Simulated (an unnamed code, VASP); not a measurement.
## HgPd: VASP beside the unnamed code

```xyz
2
Lattice="3.0400 0.0000 0.0000 0.0000 3.0400 0.0000 0.0000 0.0000 3.7043" Properties=species:S:1:pos:R:3 pbc="T T T"
Hg    0.0000    0.0000    0.0000
Pd    1.5200    1.5200    1.8521
```

Change from the starting cell: volume scaled by 1.01.

Alike in both runs: task single point; functional PBEsol; k mesh 11 × 11 × 9; occupations fermi-dirac, width 0.05 eV; no spin polarisation.

```csv
,VASP,unnamed code
version,VASP 6.6.1,unnamed code
potentials or method,"VASP PAW PBE potentials, release 64 (Hg, Pd), cutoff 520 eV","all-electron LAPW, scalar-relativistic"
```

|  | VASP | unnamed code | unnamed code less VASP |
| --- | --- | --- | --- |
| pressure (GPa) | -0.4 | -1.4 | -0.99 |
| traceless stress, the component that is largest in VASP (GPa) | 0.55 | 0.48 | -0.064 |

VASP's potentials were made for PBE, not for PBEsol. The unnamed code ran all-electron here, and VASP with PAW potentials.

Neither program's run includes spin-orbit coupling.

Cost of the runs:

- unnamed code: 39 s of wall time on 1 thread of an Intel Xeon Platinum 8488C (Sapphire Rapids), started by `dft run input.yaml --threads 1 --pin off --max-ram 3072MiB --backend cpu --events-out ev --progress --plain --runs-dir out`.

Each run was timed once on a host shared with other jobs, which can slow it. A run may also have computed things that aren't shown. The unnamed code was a development build. These times show the scale of the cost.
